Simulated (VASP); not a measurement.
Set up this calculation in VASP 6.6.1, as the native input.

- Task: single point
- Functional: PBE
- Potentials or basis: VASP PAW PBE potentials, release 64 (Ta_pv, N)
- Cutoff: 600 eV
- k mesh: 12 × 12 × 12
- Occupations: gaussian, width 0.1 eV
- Spin: no spin polarisation
- Dipole correction: no
- Further INCAR settings: ALGO = Normal; EDIFF = 1e-06; NBANDS = 27

The structure of Ta3N lies in POSCAR:

```
Ta3N
1.0
    3.9648080613      0.0000000000      0.0000000000
    0.0000000000      3.9648080613      0.0000000000
    0.0000000000      0.0000000000      3.9648080613
Ta N
3 1
Direct
    0.0000000000      0.5000000000      0.5000000000
    0.5000000000      0.0000000000      0.5000000000
    0.5000000000      0.5000000000      0.0000000000
    0.0000000000      0.0000000000      0.0000000000
```

The input as run:

INCAR

```
SYSTEM = Ta3N
PREC = Accurate
ENCUT = 600
EDIFF = 1E-6
ISMEAR = 0
SIGMA = 0.1
LREAL = .FALSE.
LASPH = .TRUE.
NELM = 120
ALGO = Normal
ISIF = 2
LWAVE = .FALSE.
LCHARG = .FALSE.
GGA = PE
NBANDS = 27
GGA_COMPAT = .FALSE.
```

KPOINTS

```
regular mesh
0
G
  12 12 12
  0 0 0
```

Potentials or basis: VASP PAW PBE potentials, release 64 (Ta_pv, N).

Run with:

```console
$ cat potpaw_PBE.64/Ta_pv/POTCAR potpaw_PBE.64/N/POTCAR > POTCAR
$ mpirun -np 1 vasp_std > vasp.out
```

Results of the run:

- Pressure: 0.1 GPa
- Band gap on the k mesh: zero (bands 19 and 20 overlap by 3.05 eV)

Caveat: spin-orbit coupling is left out, which moves the levels of the heavy elements.

Wall time 91 s on 1 thread of Intel(R) Xeon(R) Processor (Emerald Rapids) (shared host), peak memory 0.28 GiB.
